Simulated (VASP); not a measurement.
# CoSn3 (Fm-3m) in VASP: further runs, part 2 of 2

VASP 6.6.1. Earlier steps stand in the parts before.

## 3. Single point, PBE, collinear spin, ferromagnetic start

This run uses another cell than the first one, of 19.27 Å³/atom.

Contents of INCAR:

```
SYSTEM = CoSn3
ALGO = Normal ; EDIFF = 1E-6
ENCUT = 520 ; GGA = PE
ISIF = 2 ; ISMEAR = 0
ISPIN = 2 ; LASPH = .TRUE.
LCHARG = .FALSE. ; LMAXMIX = 4
LORBIT = 11 ; LREAL = .FALSE.
LWAVE = .FALSE. ; MAGMOM = 0 0 0 2
NBANDS = 38 ; NELM = 150
PREC = Accurate ; SIGMA = 0.1
```

Contents of KPOINTS:

```
k-points
0
G
  6 6 6
  0 0 0
```

Contents of POSCAR:

```
CoSn3
1.0
    0.0000000000      3.3777643824      3.3777643824
    3.3777643824      0.0000000000      3.3777643824
    3.3777643824      3.3777643824      0.0000000000
Sn Co
3 1
Direct
    0.2500000000      0.2500000000      0.2500000000
    0.7500000000      0.7500000000      0.7500000000
    0.5000000000      0.5000000000      0.5000000000
    0.0000000000      0.0000000000      0.0000000000
```

Potentials or basis: VASP PAW PBE potentials, release 64 (Sn_d, Co).

On the command line:

```sh
> cat potpaw_PBE.64/Sn_d/POTCAR potpaw_PBE.64/Co/POTCAR > POTCAR
> mpirun -np 1 vasp_std > vasp.out
```

OUTCAR:

```text
SYSTEM = CoSn3
   EDIFF = 1E-6
   ENCUT = 520
   GGA = PE
   ISIF = 2
   ISMEAR = 0
   ISPIN = 2
   LASPH = .TRUE.
   LORBIT = 11
   LREAL = .FALSE.
   NELM = 150
   PREC = Accurate

 ion  position               nearest neighbor table
   1  0.250  0.250  0.250-   4 2.93   4 2.93   3 2.93   3 2.93   4 2.93   3 2.93   4 2.93   3 2.93
                             2 3.38   2 3.38   2 3.38   2 3.38   2 3.38   2 3.38
   2  0.750  0.750  0.750-   3 2.93   3 2.93   4 2.93   4 2.93   4 2.93   4 2.93   3 2.93   3 2.93
                             1 3.38   1 3.38   1 3.38   1 3.38   1 3.38   1 3.38
   3  0.500  0.500  0.500-   1 2.93   1 2.93   2 2.93   2 2.93   2 2.93   2 2.93   1 2.93   1 2.93
                             4 3.38   4 3.38   4 3.38   4 3.38   4 3.38   4 3.38
   4  0.000  0.000  0.000-   2 2.93   2 2.93   1 2.93   1 2.93   2 2.93   1 2.93   2 2.93   1 2.93
                             3 3.38   3 3.38   3 3.38   3 3.38   3 3.38   3 3.38

  LATTYP: Found a face centered cubic cell.
 ALAT       =     6.7555287648

  Lattice vectors:

 A1 = (   0.0000000000,   3.3777643824,   3.3777643824)
 A2 = (   3.3777643824,   0.0000000000,   3.3777643824)
 A3 = (   3.3777643824,   3.3777643824,   0.0000000000)

Analysis of symmetry for initial positions (statically):
=====================================================================
 Subroutine PRICEL returns:
 Original cell was already a primitive cell.

 Routine SETGRP: Setting up the symmetry group for a
 face centered cubic supercell.

 Subroutine GETGRP returns: Found 48 space group operations
 (whereof 48 operations were pure point group operations)
 out of a pool of 48 trial point group operations.

The static configuration has the point symmetry O_h .

Analysis of symmetry for dynamics (positions and initial velocities):
=====================================================================
 Subroutine PRICEL returns:
 Original cell was already a primitive cell.

 Routine SETGRP: Setting up the symmetry group for a
 face centered cubic supercell.

[... 161 lines left out ...]
 E-fermi :  10.6328     XC(G=0): -11.6877

 val. band max:       10.5612733692   @ k =   0.1667   0.1667   0.0000
 cond. band min:      10.6797455519   @ k =   0.3333   0.3333   0.0000
 fundamental gap:      0.1184721827
 Fermi energy:        10.6327772788

 spin component 1

 k-point     1 :       0.0000    0.0000    0.0000
  band No.  band energies     occupation
      1     -11.1791      1.00000
      2     -11.1791      1.00000
      3     -11.1791      1.00000
      4     -11.1507      1.00000
      5     -11.1507      1.00000
      6     -10.8902      1.00000
[... 629 lines left out ...]
     36      18.9911      0.00000
     37      21.0280      0.00000
 Fermi energy:        10.6327772788

 spin component 2

 k-point     1 :       0.0000    0.0000    0.0000
  band No.  band energies     occupation
      1     -11.1783      1.00000
      2     -11.1783      1.00000
      3     -11.1783      1.00000
      4     -11.1534      1.00000
      5     -11.1534      1.00000
      6     -10.8905      1.00000
[... 629 lines left out ...]
     36      18.9678      0.00000
     37      20.9984      0.00000
 [bands above 37 left out]

------------------------ aborting loop because EDIFF is reached ----------------------------------------

  FORCE on cell =-STRESS in cart. coord.  units (eV):
  Direction    XX          YY          ZZ          XY          YZ          ZX
  --------------------------------------------------------------------------------------
  -------------------------------------------------------------------------------------
  Total        6.1346160      6.1346160      6.1346160      0.0000000      0.0000000     -0.0000000
  in kB      127.5204727    127.5204727    127.5204727      0.0000000      0.0000000     -0.0000000
  external PRESSURE =     127.5204727 kB  Pullay stress =       0.0000000 kB

 VOLUME and BASIS-vectors are now :
 -----------------------------------------------------------------------------
  energy-cutoff  :      520.00
  volume of cell :       77.08
      direct lattice vectors                 reciprocal lattice vectors
     0.000000000  3.377764382  3.377764382    -0.148026903  0.148026903  0.148026903
     3.377764382  0.000000000  3.377764382     0.148026903 -0.148026903  0.148026903
     3.377764382  3.377764382  0.000000000     0.148026903  0.148026903 -0.148026903

 POSITION                                       TOTAL-FORCE (eV/Angst)
 -----------------------------------------------------------------------------------
      1.68888      1.68888      1.68888        -0.000000     -0.000000     -0.000000
      5.06665      5.06665      5.06665        -0.000000      0.000000     -0.000000
      3.37776      3.37776      3.37776         0.000000      0.000000      0.000000
      0.00000      0.00000      0.00000         0.000000      0.000000      0.000000
 -----------------------------------------------------------------------------------
    total drift:                                0.000000      0.000000      0.000000

  FREE ENERGIE OF THE ION-ELECTRON SYSTEM (eV)
  ---------------------------------------------------
  free  energy   TOTEN  =       -16.4109522240 eV

  energy  without entropy=      -16.4057299691  energy(sigma->0) =      -16.40834110

 total charge

# of ion       s       p       d       tot
------------------------------------------
    1        1.242   1.067  10.040  12.349
    2        1.242   1.067  10.040  12.349
    3        1.304   1.055  10.058  12.417
    4        0.352   0.258   7.385   7.996
--------------------------------------------------
tot          4.140   3.447  37.524  45.110

 magnetization (x)

# of ion       s       p       d       tot
------------------------------------------
    1        0.018  -0.025  -0.005  -0.011
    2        0.018  -0.025  -0.005  -0.011
    3       -0.005   0.010  -0.005   0.000
    4       -0.000  -0.006   0.735   0.729
--------------------------------------------------
tot          0.031  -0.045   0.721   0.707
```

stdout:

```text
POSCAR found type information on POSCAR SnCo
 POSCAR found :  2 types and       4 ions
 scaLAPACK will be used
 LDA part: xc-table for (Slater+PW92), standard interpolation
 POSCAR, INCAR and KPOINTS ok, starting setup
 FFT: planning ... GRIDC
 FFT: planning ... GRID_SOFT
 FFT: planning ... GRID
 WAVECAR not read
 entering main loop
```

It took 2.1 min on 1 thread of AMD EPYC 7R43 (Zen 3), shared host; peak memory 0.25 GiB.

Results:

```
Free energy                                           : -16.4110 eV
Pressure                                              : 12.8 GPa
Net moment                                            : 0.62 μB per cell
Site moments                                          : Sn -0.01, +0.00 (each value once); Co +0.73 μB
Valence electrons inside the program's atomic spheres : Sn 12.35, 12.42 (each value once); Co 8.00
```

Caveat: the cell stands under pressure; spin-orbit coupling is left out, which moves the levels of the heavy elements.

## 4. Single point, PBE, collinear spin, ferromagnetic start

This run uses another cell than the first one, of 22.23 Å³/atom.

Contents of INCAR:

```
PREC = Accurate
ENCUT = 520
EDIFF = 1E-7
ISMEAR = 0
SIGMA = 0.1
LREAL = False
LASPH = True
NELM = 150
ALGO = Normal
ISIF = 2
LWAVE = False
LCHARG = True
ISPIN = 2
MAGMOM = 0 0 0 0.82
LORBIT = 11
LMAXMIX = 4
GGA = PE
LELF = True
LVHAR = True
NBANDS = 38
```

Contents of KPOINTS:

```
regular mesh
0
Gamma
  6 6 6
```

Contents of POSCAR:

```
CoSn3
1.0
    0.0000000000      3.5424303960      3.5424303960
    3.5424303960      0.0000000000      3.5424303960
    3.5424303960      3.5424303960      0.0000000000
Sn Co
3 1
Direct
    0.2500000000      0.2500000000      0.2500000000
    0.7500000000      0.7500000000      0.7500000000
    0.5000000000      0.5000000000      0.5000000000
    0.0000000000      0.0000000000      0.0000000000
```

On the command line:

```sh
> cat potpaw_PBE.64/Sn_d/POTCAR potpaw_PBE.64/Co/POTCAR > POTCAR
> mpirun -np 1 vasp_std > vasp.out
```

Run time: 3.3 min. Hardware: 1 thread of AMD EPYC 7R43 (Zen 3), shared host; peak memory 0.29 GiB.

Results (log left out):

- Free energy: -16.8276 eV
- Pressure: 0.3 GPa
- Net moment: 1.06 μB per cell
- Site moments: Sn -0.03, -0.00 (each value once); Co +1.28 μB
- Valence electrons inside the program's atomic spheres: Sn 12.21, 12.26 (each value once); Co 7.84

Levels at points of the mesh, in eV from the Fermi level:
Spin up:
```tsv
k point	band 22	band 23	band 24	band 25	band 26	band 27	band 28	band 29	band 30	band 31
(0.00, 0.00, 0.00)	-1.41	-1.41	-0.87	-0.87	-0.87	0.37	0.37	0.37	1.83	1.83
(0.50, 0.00, 0.00)	-1.49	-1.49	-0.87	-0.87	-0.40	-0.40	-0.37	3.39	3.78	4.99
(0.50, 0.50, 0.00)	-1.57	-1.57	-1.34	-1.11	-0.93	4.01	4.01	4.08	4.90	4.90
```
Spin down:
| k point | band 22 | band 23 | band 24 | band 25 | band 26 | band 27 | band 28 | band 29 |
| --- | --- | --- | --- | --- | --- | --- | --- | --- |
| (0.00, 0.00, 0.00) | -0.89 | -0.89 | -0.89 | -0.44 | -0.44 | 1.23 | 1.23 | 1.23 |
| (0.50, 0.00, 0.00) | -0.95 | -0.95 | -0.40 | -0.40 | 0.56 | 0.56 | 0.57 | 3.33 |
| (0.50, 0.50, 0.00) | -0.40 | -0.40 | -0.32 | -0.06 | 0.35 | 4.05 | 4.09 | 4.09 |

Caveat: spin-orbit coupling is left out, which moves the levels of the heavy elements.

## 5. Relaxation of cell and atoms, PBE, collinear spin, ferromagnetic start

This run uses another cell than the first one, of 19.27 Å³/atom.

Contents of INCAR:

```
PREC = Accurate ; ENCUT = 600
EDIFF = 1E-7 ; ISMEAR = 0
SIGMA = 0.1 ; LREAL = F
LASPH = T ; NELM = 150
ALGO = Fast ; ISIF = 3
LWAVE = F ; LCHARG = F
ISPIN = 2 ; MAGMOM = 0 0 0 0.82
LORBIT = 11 ; LMAXMIX = 4
GGA = PE ; IBRION = 2
NSW = 100 ; EDIFFG = -0.05
```

Contents of KPOINTS:

```
Automatic mesh
0
Gamma
  6 6 6
```

Contents of POSCAR:

```
CoSn3
1.0
    0.0000000000      3.3777643824      3.3777643824
    3.3777643824      0.0000000000      3.3777643824
    3.3777643824      3.3777643824      0.0000000000
Sn Co
3 1
Direct
    0.2500000000      0.2500000000      0.2500000000
    0.7500000000      0.7500000000      0.7500000000
    0.5000000000      0.5000000000      0.5000000000
    0.0000000000      0.0000000000      0.0000000000
```

On the command line:

```sh
> cat potpaw_PBE.64/Sn_d/POTCAR potpaw_PBE.64/Co/POTCAR > POTCAR
> mpirun -np 1 vasp_std > vasp.out
```

It took 12 min on 1 thread of AMD EPYC 7R43 (Zen 3), shared host; peak memory 0.3 GiB.

Results (log left out):

```yaml
Free_energy: -16.7635 eV
Relaxed_volume: 22.02 Å³/atom
Relaxed_cell: a = 4.994 Å, b = 4.994 Å, c = 4.994 Å, α = 60.00°, β = 60.00°, γ = 60.00°
Space_group_after_relaxing_to_0.1_Å: Fm-3m (No. 225)
Energy_gained_by_relaxing: 88.1 meV/atom
Ionic_steps: 4
Pressure_after_relaxing: -0.1 GPa
Net_moment: 0.00 μB per cell
Valence_electrons_inside_the_program's_atomic_spheres: Sn 12.21, 12.26 (each value once); Co 7.87
```

Step by step:
| step | energy change (eV) | largest force (eV/Å) | pressure (GPa) | volume (Å³) |
| --- | --- | --- | --- | --- |
| 1 | 0.0000 | 0.0000 | 12.75 | 77.08 |
| 2 | -0.2341 | 0.0000 | -4.63 | 95.48 |
| 3 | -0.3314 | 0.0000 | 0.37 | 87.54 |
| 4 | -0.3526 | 0.0000 | -0.11 | 88.08 |

Final structure:
```
Sn Co
1.0
     0.00000    3.53138    3.53138
     3.53138    0.00000    3.53138
     3.53138    3.53138    0.00000
Sn Co
3 1
Cartesian
  1.7657 1.7657 1.7657
  5.2971 5.2971 5.2971
  3.5314 3.5314 3.5314
  0.0000 3.5314 3.5314
```

Levels at points of the mesh, in eV from the Fermi level:
Spin up:
| k point | band 23 | band 24 | band 25 | band 26 | band 27 | band 28 | band 29 | band 30 |
| --- | --- | --- | --- | --- | --- | --- | --- | --- |
| (0.00, 0.00, 0.00) | -0.82 | -0.82 | -0.71 | -0.71 | 0.95 | 0.95 | 0.95 | 1.92 |
| (0.50, 0.00, 0.00) | -0.82 | -0.73 | -0.73 | 0.27 | 0.27 | 0.27 | 3.51 | 3.98 |
| (0.50, 0.50, 0.00) | -0.76 | -0.61 | -0.36 | -0.06 | 4.18 | 4.18 | 4.20 | 5.02 |
Spin down:
```
           k point  band 24  band 25  band 26  band 27  band 28  band 29
(0.00, 0.00, 0.00)    -0.82    -0.71    -0.71     0.95     0.95     0.95
(0.50, 0.00, 0.00)    -0.73    -0.73     0.27     0.27     0.27     3.51
(0.50, 0.50, 0.00)    -0.61    -0.36    -0.06     4.18     4.18     4.20
```

Caveat: the moments typed at the start vanished in this run; spin-orbit coupling is left out, which moves the levels of the heavy elements.

## 6. The runs side by side

```tsv
task	spin	cell	k mesh	cutoff (eV)	gap on the mesh (eV)	pressure (GPa)	moment (μB)
single point	off	a = 5.019 Å, angles 60.0°, 4 atoms	10 × 10 × 10	520	none	-1.0	-
single point	collinear, ferromagnetic start	a = 4.777 Å, angles 60.0°, 4 atoms	6 × 6 × 6	520	none	12.8	0.62
single point	collinear, ferromagnetic start	a = 5.010 Å, angles 60.0°, 4 atoms	6 × 6 × 6	520	none	0.3	1.06
relaxation of cell and atoms	collinear, ferromagnetic start	relaxed from a = 4.777 Å, angles 60.0°, 4 atoms	6 × 6 × 6	600	none	-0.1	0.00
```

Alike in all rows: level PBE; potentials or basis VASP PAW PBE potentials, release 64 (Sn_d, Co); smearing gaussian 0.1 eV.

Caveats: spin-orbit coupling is left out, which moves the levels of the heavy elements; the cell stands under pressure (at least some runs); the moments typed at the start vanished in this run (at least some runs).

Total energies depend on the potentials used, so only differences within one code and one set of settings carry meaning.

The gap in the log of VASP goes by the Fermi energy; the results here count the filled bands.